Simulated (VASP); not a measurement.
# NaIr3Au5 in VASP: further runs, part 2 of 2

VASP 6.6.1. The steps go on from the part before.

## (4) Single point, PBE

INCAR

```
SYSTEM = NaIr3Au5
PREC = Accurate
ENCUT = 520
EDIFF = 1E-6
ISMEAR = 0
SIGMA = 0.1
LREAL = .FALSE.
LASPH = .TRUE.
NELM = 80
ALGO = Fast
ISIF = 2
LWAVE = .FALSE.
LCHARG = .FALSE.
GGA = PE
NBANDS = 54
```

KPOINTS

```
Automatic mesh
0
G
  6 6 14
  0 0 0
```

POSCAR

```
NaIr3Au5
1.0
    8.0894912678      0.0000000000      0.0000000000
   -4.0447456339      7.0057049416      0.0000000000
    0.0000000000      0.0000000000      2.6725517698
Na Ir Au
1 3 5
Direct
    0.0000000000      0.0000000000      0.0000000000
    0.6493330247      0.0000000000      0.0000000000
    0.0000000000      0.6493330247      0.0000000000
    0.3506669753      0.3506669753      0.0000000000
    0.3064797112      0.0000000000      0.5000000000
    0.0000000000      0.3064797112      0.5000000000
    0.6935202888      0.6935202888      0.5000000000
    0.3333333333      0.6666666667      0.5000000000
    0.6666666667      0.3333333333      0.5000000000
```

Potentials or basis: VASP PAW PBE potentials, release 64 (Na_pv, Ir, Au).

On the command line:

```console
$ cat potpaw_PBE.64/Na_pv/POTCAR potpaw_PBE.64/Ir/POTCAR potpaw_PBE.64/Au/POTCAR > POTCAR
$ mpirun -np 1 vasp_std > vasp.out
```

OUTCAR:

```text
SYSTEM = NaIr3Au5
   PREC = Accurate
   ENCUT = 520
   EDIFF = 1E-6
   ISMEAR = 0
   LREAL = .FALSE.
   LASPH = .TRUE.
   NELM = 80
   ISIF = 2
   GGA = PE

 ion  position               nearest neighbor table
   1  0.000  0.000  0.000-   6 2.82   7 2.82   6 2.82   7 2.82   5 2.82   5 2.82   3 2.84   4 2.84
                             2 2.84
   2  0.649  0.000  0.000-   1 2.84   9 2.95   9 2.95   8 2.95   8 2.95   6 2.99   7 2.99   6 2.99
                             7 2.99   5 3.08   5 3.08
   3  0.000  0.649  0.000-   1 2.84   8 2.95   8 2.95   9 2.95   9 2.95   5 2.99   5 2.99   7 2.99
                             7 2.99   6 3.08   6 3.08
   4  0.351  0.351  0.000-   1 2.84   8 2.95   8 2.95   9 2.95   9 2.95   5 2.99   5 2.99   6 2.99
                             6 2.99   7 3.08   7 3.08
   5  0.306  0.000  0.500-   8 2.81   9 2.81   1 2.82   1 2.82   4 2.99   3 2.99   3 2.99   4 2.99
                             2 3.08   2 3.08
   6  0.000  0.306  0.500-   9 2.81   8 2.81   1 2.82   1 2.82   2 2.99   2 2.99   4 2.99   4 2.99
                             3 3.08   3 3.08
   7  0.694  0.694  0.500-   9 2.81   8 2.81   1 2.82   1 2.82   2 2.99   2 2.99   3 2.99   3 2.99
                             4 3.08   4 3.08
   8  0.333  0.667  0.500-   5 2.81   6 2.81   7 2.81   3 2.95   3 2.95   2 2.95   2 2.95   4 2.95
                             4 2.95
[... 1579 lines left out ...]
------------------------ aborting loop because EDIFF is reached ----------------------------------------

  FORCE on cell =-STRESS in cart. coord.  units (eV):
  Direction    XX          YY          ZZ          XY          YZ          ZX
  --------------------------------------------------------------------------------------
  -------------------------------------------------------------------------------------
  Total       -0.1732220     -0.1732220      0.0168430      0.0000000     -0.0000000     -0.0000000
  in kB       -1.8323754     -1.8323754      0.1781680      0.0000000     -0.0000000     -0.0000000
  external PRESSURE =      -1.1621943 kB  Pullay stress =       0.0000000 kB

 VOLUME and BASIS-vectors are now :
 -----------------------------------------------------------------------------
  energy-cutoff  :      520.00
  volume of cell :      151.46
      direct lattice vectors                 reciprocal lattice vectors
     8.089491268  0.000000000  0.000000000     0.123617168  0.071370405  0.000000000
    -4.044745634  7.005704942  0.000000000     0.000000000  0.142740810  0.000000000
     0.000000000  0.000000000  2.672551770     0.000000000  0.000000000  0.374174230

 POSITION                                       TOTAL-FORCE (eV/Angst)
 -----------------------------------------------------------------------------------
      0.00000      0.00000      0.00000        -0.000000     -0.000000      0.000000
      5.25277      0.00000      0.00000        -0.004567      0.000000     -0.000000
     -2.62639      4.54904      0.00000         0.002284     -0.003956      0.000000
      1.41836      2.45667      0.00000         0.002284      0.003956     -0.000000
      2.47926      0.00000      1.33628         0.006934      0.000000      0.000000
     -1.23963      2.14711      1.33628        -0.003467      0.006005      0.000000
      2.80511      4.85860      1.33628        -0.003467     -0.006005      0.000000
     -0.00000      4.67047      1.33628        -0.000000      0.000000      0.000000
      4.04475      2.33523      1.33628        -0.000000     -0.000000      0.000000
 -----------------------------------------------------------------------------------
    total drift:                               -0.000001     -0.000001     -0.000000

  FREE ENERGIE OF THE ION-ELECTRON SYSTEM (eV)
  ---------------------------------------------------
  free  energy   TOTEN  =       -40.2164232458 eV

  energy  without entropy=      -40.1820290464  energy(sigma->0) =      -40.19922615
```

OSZICAR:

```text
N       E                     dE             d eps       ncg     rms          rms(c)
DAV:   1     0.888109223425E+03    0.88811E+03   -0.41663E+04  6176   0.171E+03
DAV:   2     0.299180969630E+02   -0.85819E+03   -0.82395E+03  6066   0.459E+02
DAV:   3    -0.410363883607E+02   -0.70954E+02   -0.63341E+02  6898   0.132E+02
DAV:   4    -0.441781526275E+02   -0.31418E+01   -0.30694E+01  6954   0.281E+01
DAV:   5    -0.442737378772E+02   -0.95585E-01   -0.95438E-01  7288   0.464E+00    0.248E+01
RMM:   6    -0.406461539174E+02    0.36276E+01   -0.12591E+01  6525   0.154E+01    0.164E+01
RMM:   7    -0.403615352065E+02    0.28462E+00   -0.21649E+00  6529   0.622E+00    0.908E+00
RMM:   8    -0.402567520162E+02    0.10478E+00   -0.76490E-01  6879   0.478E+00    0.426E+00
RMM:   9    -0.402152732545E+02    0.41479E-01   -0.16904E-01  6973   0.223E+00    0.442E-01
RMM:  10    -0.402156972606E+02   -0.42401E-03   -0.45288E-02  7633   0.986E-01    0.243E-01
RMM:  11    -0.402163694096E+02   -0.67215E-03   -0.11046E-02  8931   0.408E-01    0.122E-01
RMM:  12    -0.402164053833E+02   -0.35974E-04   -0.17001E-03  9334   0.176E-01    0.637E-02
RMM:  13    -0.402164262909E+02   -0.20908E-04   -0.37606E-04  9221   0.745E-02    0.363E-02
RMM:  14    -0.402164231037E+02    0.31872E-05   -0.75945E-05  8296   0.407E-02    0.140E-02
RMM:  15    -0.402164237603E+02   -0.65659E-06   -0.18184E-05  8780   0.179E-02    0.496E-03
RMM:  16    -0.402164232458E+02    0.51447E-06   -0.29439E-06  4665   0.751E-03
   1 F= -.40216423E+02 E0= -.40199226E+02  d E =-.343942E-01
```

Run time: 7.1 min. Hardware: 1 thread of AMD EPYC 7R13 (Zen 3), shared host; peak memory 0.48 GiB.

Results:

```yaml
Free_energy: -40.2164 eV
Pressure: -0.1 GPa
Largest_force: 0.007 eV/Å
Band_gap_on_the_k_mesh: zero (an odd number of electrons rules out a gap without spin polarisation)
```

Forces in eV/Å, atoms in the order of the input:
```
Na   0.000  0.000  0.000
Ir  -0.005  0.000  0.000
Ir   0.002 -0.004  0.000
Ir   0.002  0.004  0.000
Au   0.007  0.000  0.000
Au  -0.003  0.006  0.000
Au  -0.003 -0.006  0.000
Au   0.000  0.000  0.000
Au   0.000  0.000  0.000
```

Caveat: spin-orbit coupling is left out, which moves the levels of the heavy elements.

## (5) The runs side by side

```tsv
cell	k mesh	smearing	gap on the mesh (eV)	pressure (GPa)	largest force (eV/Å)
a = 2.673, b = 8.089, c = 8.089 Å, angles 120.0, 90.0, 90.0°, 9 atoms, atomic positions A	8 × 3 × 3	gaussian 0.2 eV	none	0.2	0.01
a = 2.680, b = 8.079, c = 8.084 Å, angles 120.0, 90.0, 90.0°, 9 atoms, atomic positions B	8 × 3 × 3	gaussian 0.2 eV	none	-0.1	0.02
a = 8.089, b = 8.089, c = 2.673 Å, angles 90.0, 90.0, 120.0°, 9 atoms, atomic positions A	6 × 6 × 14	gaussian 0.1 eV	none	-0.1	0.01
```

Alike in all rows: task single point; level PBE; potentials or basis VASP PAW PBE potentials, release 64 (Na_pv, Ir, Au); no spin polarisation; cutoff (eV) 520.

Caveats: spin-orbit coupling is left out, which moves the levels of the heavy elements.

Absolute energies hang on the potentials; compare differences alone.
